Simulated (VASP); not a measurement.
# Co (P6_3/mmc) in VASP: further runs, part 2 of 2

VASP 6.6.1.

### 3 Single point, PBEsol, collinear spin, ferromagnetic start (6.64 Å³/atom)

This run uses another cell than the first one, of 6.64 Å³/atom.

File INCAR:

```
PREC     = Accurate       # precision mode
ENCUT    = 690            # plane-wave cutoff, eV
EDIFF    = 1E-6           # SCF threshold, eV
ISMEAR   = -1             # smearing method
SIGMA    = 0.1            # smearing width, eV
LREAL    = False          # projectors in reciprocal space
LASPH    = True           # aspherical terms in the spheres
NELM     = 200            # most SCF steps
ALGO     = Normal         # electronic algorithm
ISIF     = 2              # what is computed and relaxed
LWAVE    = False          # write WAVECAR
LCHARG   = True           # write CHGCAR
ISPIN    = 2              # spin polarisation
MAGMOM   = 1.7 1.7        # initial moments
LORBIT   = 11             # projections on sites
LMAXMIX  = 4              # l up to which the mixer works
GGA      = PS             # functional
LELF     = True           # ELF
LVHAR    = True         
NBANDS   = 28             # bands
GGA_COMPAT= False
```

File KPOINTS:

```
Automatic mesh
0
Gamma
  17 17 9
```

File POSCAR:

```
Co
1.0
    2.1159521255      0.0000000000      0.0000000000
   -1.0579760627      1.8324682938      0.0000000000
    0.0000000000      0.0000000000      3.4267112945
Co
2
Direct
    0.3333333333      0.6666666667      0.2500000000
    0.6666666667      0.3333333333      0.7500000000
```

Potentials or basis: VASP PAW PBE potentials, release 64 (Co_sv).

The run is started by

```bash
$ cat potpaw_PBE.64/Co_sv/POTCAR > POTCAR
$ mpirun -np 1 vasp_std > vasp.out
```

OUTCAR:

```text
PREC = Accurate
   ENCUT = 690
   EDIFF = 1E-6
   ISMEAR = -1
   LREAL = False
   LASPH = True
   NELM = 200
   ISIF = 2
   ISPIN = 2
   LORBIT = 11
   GGA = PS

 ion  position               nearest neighbor table
   1  0.333  0.667  0.250-   2 2.10   2 2.10   2 2.10   2 2.10   2 2.10   2 2.10
   2  0.667  0.333  0.750-   1 2.10   1 2.10   1 2.10   1 2.10   1 2.10   1 2.10

  LATTYP: Found a hexagonal cell.
 ALAT       =     2.1159521255
 C/A-ratio  =     1.6194654185

  Lattice vectors:

 A1 = (   2.1159521255,   0.0000000000,   0.0000000000)
 A2 = (  -1.0579760627,   1.8324682938,   0.0000000000)
 A3 = (   0.0000000000,   0.0000000000,   3.4267112945)

Analysis of symmetry for initial positions (statically):
=====================================================================
 Subroutine PRICEL returns:
 Original cell was already a primitive cell.

 Routine SETGRP: Setting up the symmetry group for a
 hexagonal supercell.

 Subroutine GETGRP returns: Found 24 space group operations
 (whereof 12 operations were pure point group operations)
 out of a pool of 24 trial point group operations.

The static configuration has the point symmetry D_3d.
 The point group associated with its full space group is D_6h.

Analysis of symmetry for dynamics (positions and initial velocities):
=====================================================================
 Subroutine PRICEL returns:
 Original cell was already a primitive cell.

 Routine SETGRP: Setting up the symmetry group for a
 hexagonal supercell.

 Subroutine GETGRP returns: Found 24 space group operations
 (whereof 12 operations were pure point group operations)
 out of a pool of 24 trial point group operations.

The dynamic configuration has the point symmetry D_3d.
 The point group associated with its full space group is D_6h.

Analysis of structural, dynamic, and magnetic symmetry:
=====================================================================
 Subroutine PRICEL returns:
 Original cell was already a primitive cell.

 Routine SETGRP: Setting up the symmetry group for a
 hexagonal supercell.

 Subroutine GETGRP returns: Found 24 space group operations
 (whereof 12 operations were pure point group operations)
 out of a pool of 24 trial point group operations.

The overall configuration has the point symmetry D_3d.
 The point group associated with its full space group is D_6h.

 Subroutine INISYM returns: Found 24 space group operations
 (whereof 12 operations are pure point group operations),
 and found     1 'primitive' translations

----------------------------------------------------------------------------------------

                                     Primitive cell

  volume of cell :      13.2868

  direct lattice vectors                    reciprocal lattice vectors
     2.115952125  0.000000000  0.000000000     0.472600485  0.272856017  0.000000000
    -1.057976063  1.832468294  0.000000000     0.000000000  0.545712034  0.000000000
     0.000000000  0.000000000  3.426711295     0.000000000  0.000000000  0.291824993

  length of vectors
     2.115952125  2.115952125  3.426711295     0.545712034  0.545712034  0.291824993

[... 65 lines left out ...]
   dimension x,y,z NGX =    18 NGY =   18 NGZ =   30
   dimension x,y,z NGXF=    36 NGYF=   36 NGZF=   60
   ions per type =               2
   NGX,Y,Z   is equivalent  to a cutoff of  14.14, 14.14, 14.55 a.u.
   NGXF,Y,Z  is equivalent  to a cutoff of  28.28, 28.28, 29.11 a.u.
 SYSTEM =  unknown system
   PREC   = accura    normal or accurate (medium, high low for compatibility)
   ISTART =      0    job   : 0-new  1-cont  2-samecut
   ICHARG =      2    charge: 1-file 2-atom 10-const
   ISPIN  =      2    spin polarized calculation?
   LNONCOLLINEAR =      F non collinear calculations
   LSORBIT =      F    spin-orbit coupling
   LASPH  =      T    aspherical Exc in radial PAW
   ENCUT  =  690.0 eV  50.71 Ry    7.12 a.u.   4.53  4.53  7.34*2*pi/ulx,y,z
   NELM   =    200;   NELMIN=  2; NELMDL= -5     # of ELM steps
   EDIFF  = 0.1E-05   stopping-criterion for ELM
   LREAL  =      F    real-space projection
[... 7 lines left out ...]
   TEBEG  =    0.0;   TEEND  =   0.0 temperature during run
   PSTRESS=    0.0 pullay stress
   NELECT =      34.0000    total number of electrons
   NUPDOWN=      -1.0000    fix difference up-down
   EMIN   =  10.00;   EMAX   =-10.00  energy-range for DOS
   EFERMI =   0.00;   METHOD = LEGACY
   ISMEAR =    -1;   SIGMA  =   0.10  broadening in eV -4-tet -1-fermi 0-gaus
   EFERMI_NEDOS =   21; number of points for ismear=-14 and -15
   IALGO  =     38    algorithm
   IMIX   =      4    mixing-type and parameters
     AMIX     =   0.40;   BMIX     =  1.00
     AMIX_MAG =   1.60;   BMIX_MAG =  1.00
  volume/ion in A,a.u.               =       6.64        44.83
  Fermi-wavevector in a.u.,A,eV,Ry     =   2.239208  4.231490 68.220354  5.014055
  Thomas-Fermi vector in A             =   3.190812
   LORBIT       =     11    0 simple, 1 ext, 2 COOP (PROOUT), +10 PAW based schemes
   GGA     = PS    functional components
   LHFCALC =     F    Hartree Fock is set to
   AEXX    =    0.0000 exact exchange contribution
   IVDW    =     0    specifies the selected vdW correction
   LEPSILON=     F    determine dielectric tensor
   LRPA    =     F    only Hartree local field effects (RPA)
 spin polarized calculation
  energy-cutoff  :      690.00
  volume of cell :       13.29
 maximum number of plane-waves:       568
 NGX is ok and might be reduce to    18

 number of electron      34.0000012 magnetization      -0.0001014

 number of electron      34.0000012 magnetization       0.0007320

 Free energy of the ion-electron system (eV)
  ---------------------------------------------------
  ext. energy  EPLUGINS =         0.00000000
  ---------------------------------------------------
  free energy    TOTEN  =       -11.29864737 eV

  energy without entropy =      -11.20382535  energy(sigma->0) =      -11.25123636

 E-fermi :  22.2282     XC(G=0): -17.5512

 val. band max:       22.2259819564   @ k =   0.3529   0.0588   0.0000
 cond. band min:      22.2311752933   @ k =   0.0588   0.0588   0.3333
 fundamental gap:      0.0051933368
 Fermi energy:        22.2281571181

 spin component 1

 k-point     1 :       0.0000    0.0000    0.0000
  band No.  band energies     occupation
      1     -74.0685      1.00000
      2     -73.6275      1.00000
      3     -38.2061      1.00000
      4     -36.6865      1.00000
      5     -36.6865      1.00000
      6     -36.4710      1.00000
[... 733 lines left out ...]
     27      53.0196      0.00000
     28      59.5218      0.00000

 [... further k-points ...]

 spin component 2

 k-point     1 :       0.0000    0.0000    0.0000
  band No.  band energies     occupation
      1     -74.0680      1.00000
      2     -73.6270      1.00000
      3     -38.2057      1.00000
      4     -36.6860      1.00000
      5     -36.6860      1.00000
      6     -36.4705      1.00000
[... 733 lines left out ...]
     27      53.0197      0.00000
     28      59.5126      0.00000

 [... further k-points ...]

------------------------ aborting loop because EDIFF is reached ----------------------------------------

  FORCE on cell =-STRESS in cart. coord.  units (eV):
  Direction    XX          YY          ZZ          XY          YZ          ZX
  --------------------------------------------------------------------------------------
  -------------------------------------------------------------------------------------
  Total       23.8375983     23.8375983     23.8198514      0.0000000     -0.0000000      0.0000000
  in kB     2874.4400670   2874.4400667   2872.3000645      0.0000001     -0.0000000      0.0000000
  external PRESSURE =    2873.7267327 kB  Pullay stress =       0.0000000 kB

 VOLUME and BASIS-vectors are now :
 -----------------------------------------------------------------------------
  energy-cutoff  :      690.00
  volume of cell :       13.29
      direct lattice vectors                 reciprocal lattice vectors
     2.115952125  0.000000000  0.000000000     0.472600485  0.272856017  0.000000000
    -1.057976063  1.832468294  0.000000000     0.000000000  0.545712034  0.000000000
     0.000000000  0.000000000  3.426711295     0.000000000  0.000000000  0.291824993

 POSITION                                       TOTAL-FORCE (eV/Angst)
 -----------------------------------------------------------------------------------
     -0.00000      1.22165      0.85668         0.000000     -0.000000      0.000000
      1.05798      0.61082      2.57003        -0.000000      0.000000      0.000000
 -----------------------------------------------------------------------------------
    total drift:                                0.000000     -0.000000      0.000000

  FREE ENERGIE OF THE ION-ELECTRON SYSTEM (eV)
  ---------------------------------------------------
  free  energy   TOTEN  =       -11.2986473690 eV

  energy  without entropy=      -11.2038253487  energy(sigma->0) =      -11.25123636

 total charge

# of ion       s       p       d       tot
------------------------------------------
    1        2.391   6.312   7.020  15.723
    2        2.391   6.312   7.020  15.723
--------------------------------------------------
tot          4.782  12.624  14.039  31.445

 magnetization (x)

# of ion       s       p       d       tot
------------------------------------------
    1       -0.000   0.000   0.000   0.000
    2       -0.000   0.000   0.000   0.000
--------------------------------------------------
tot         -0.000   0.000   0.001   0.001
```

Wall time 5.5 min (1 thread of AMD EPYC 7R43 (Zen 3), shared host); peak memory 0.19 GiB.

Results:

```yaml
Free_energy: -11.2986 eV
Pressure: 287.4 GPa
Band_gap_on_the_k_mesh: zero (filled and empty bands overlap)
Net_moment: 0.00 μB per cell
Valence_electrons_inside_the_program's_atomic_spheres: Co 15.72
```

Stress tensor (GPa, compression positive):
```
287.44   0.00   0.00
  0.00 287.44   0.00
  0.00   0.00 287.23
```

Levels at points of the mesh, in eV from the Fermi level:
Spin up:
```
           k point  band 15  band 16  band 17  band 18  band 19  band 20
(0.00, 0.00, 0.00)    -2.99    -2.20    -2.20    -0.40     0.16     0.16
```
Spin down:
```tsv
k point	band 14	band 15	band 16	band 17	band 18	band 19	band 20	band 21
(0.00, 0.00, 0.00)	-2.99	-2.99	-2.20	-2.20	-0.40	0.16	0.16	12.03
```

Caveat: the cell stands under pressure; the moments typed at the start vanished in this run; the PAW data sets were made with another functional, which shifts forces and pressure a little.

The gap in the log of VASP goes by the Fermi energy; the results here count the filled bands.